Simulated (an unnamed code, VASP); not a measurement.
**Y5AlN6 in VASP and in the unnamed code**

File INCAR:

```
PREC = Accurate
ENCUT = 600
EDIFF = 1E-6
ISMEAR = 0
SIGMA = 0.02
LREAL = False
LASPH = True
NELM = 80
ALGO = Normal
ISIF = 3
LWAVE = False
LCHARG = False
GGA = PE
IBRION = 2
NSW = 100
EDIFFG = -0.01
KPAR = 4
```

The input KPOINTS:

```
regular mesh
0
Gamma
  8 8 8
```

POSCAR

```
Y5AlN6
1.0
    2.4260013258     -7.1501129794      0.0000000000
    2.4260013258      7.1501129794      0.0000000000
    0.0000000000      0.0000000000      4.8493690545
Y Al N
5 1 6
Direct
    0.6608563922      0.3391436078      0.0000000000
    0.8378460659      0.1621539341      0.5000000000
    0.3391436078      0.6608563922      0.0000000000
    0.5000000000      0.5000000000      0.5000000000
    0.1621539341      0.8378460659      0.5000000000
    0.0000000000      0.0000000000      0.0000000000
    0.6672822289      0.3327177711      0.5000000000
    0.3327177711      0.6672822289      0.5000000000
    0.5000000000      0.5000000000      0.0000000000
    0.0000000000      0.0000000000      0.5000000000
    0.1491850709      0.8508149291      0.0000000000
    0.8508149291      0.1491850709      0.0000000000
```

Input for the unnamed code:

```yaml
crystal:
  lattice:
    - [2.4260013258, -7.1501129794, 0.0]
    - [2.4260013258, 7.1501129794, 0.0]
    - [0.0, 0.0, 4.8493690545]
  atoms:
    - { symbol: "Y", position: [0.6608563922, 0.3391436078, 0.0] }
    - { symbol: "Y", position: [0.8378460659, 0.1621539341, 0.5] }
    - { symbol: "Y", position: [0.3391436078, 0.6608563922, 0.0] }
    - { symbol: "Y", position: [0.5, 0.5, 0.5] }
    - { symbol: "Y", position: [0.1621539341, 0.8378460659, 0.5] }
    - { symbol: Al, position: [0.0, 0.0, 0.0] }
    - { symbol: "N", position: [0.6672822289, 0.3327177711, 0.5] }
    - { symbol: "N", position: [0.3327177711, 0.6672822289, 0.5] }
    - { symbol: "N", position: [0.5, 0.5, 0.0] }
    - { symbol: "N", position: [0.0, 0.0, 0.5] }
    - { symbol: "N", position: [0.1491850709, 0.8508149291, 0.0] }
    - { symbol: "N", position: [0.8508149291, 0.1491850709, 0.0] }
basis:
  ecutwfc: 420
kpoints:
  mp_grid: { grid: [8, 8, 8] }
hamiltonian:
  xc: pbe
scf:
  occupations: { method: gaussian, width: 0.02 }
output:
  forces: true
  stress: true
  eigenvalues: true
  write_density: true
  write_potential: true
  elf: true
  volumetric_format: npy
relax:
  adjacent_minimum: "off"
  f_tol: 0.01
  max_steps: 80
  cell: { stress_tol: 0.05 }
```

Alike in both runs: task relaxation of cell and atoms; functional PBE; k mesh 8 × 8 × 8; occupations gaussian, width 0.02 eV; no spin polarisation.

```csv
,VASP,unnamed code
version,VASP 6.6.1,unnamed code
potentials or method,"VASP PAW PBE potentials, release 64 (Y_sv, Al, N)","scalar-relativistic, plane waves, PAW"
plane-wave cutoff (eV),600,420
valence electrons in the cell,88,88
```

The unnamed code gave:

```
gap on the k mesh at the Fermi level, each at its own relaxed structure (eV)  : 0.40
relaxed volume (Å³/atom)                                                      : 13.99
relaxed length of the cell vector where the two differ most in proportion (Å) : 4.847
```

Question: What did VASP give for the same quantities?

Answer: gap on the k mesh at the Fermi level, each at its own relaxed structure (eV): 0.39; relaxed volume (Å³/atom): 13.97; relaxed length of the cell vector where the two differ most in proportion (Å): 4.844.

How long it took:

- unnamed code: 192 s of wall time on 1 thread of an Intel Xeon Platinum 8488C (Sapphire Rapids), started by `dft run input.yaml --threads 1 --pin off --max-ram 2560MiB --backend cpu --events-out ev --progress --plain --runs-dir out`.

Each run was timed once on a host shared with other jobs, which can slow it. The unnamed code's time covers its whole relaxation, of 5 steps. The unnamed code was a development build. These times show the scale of the cost.
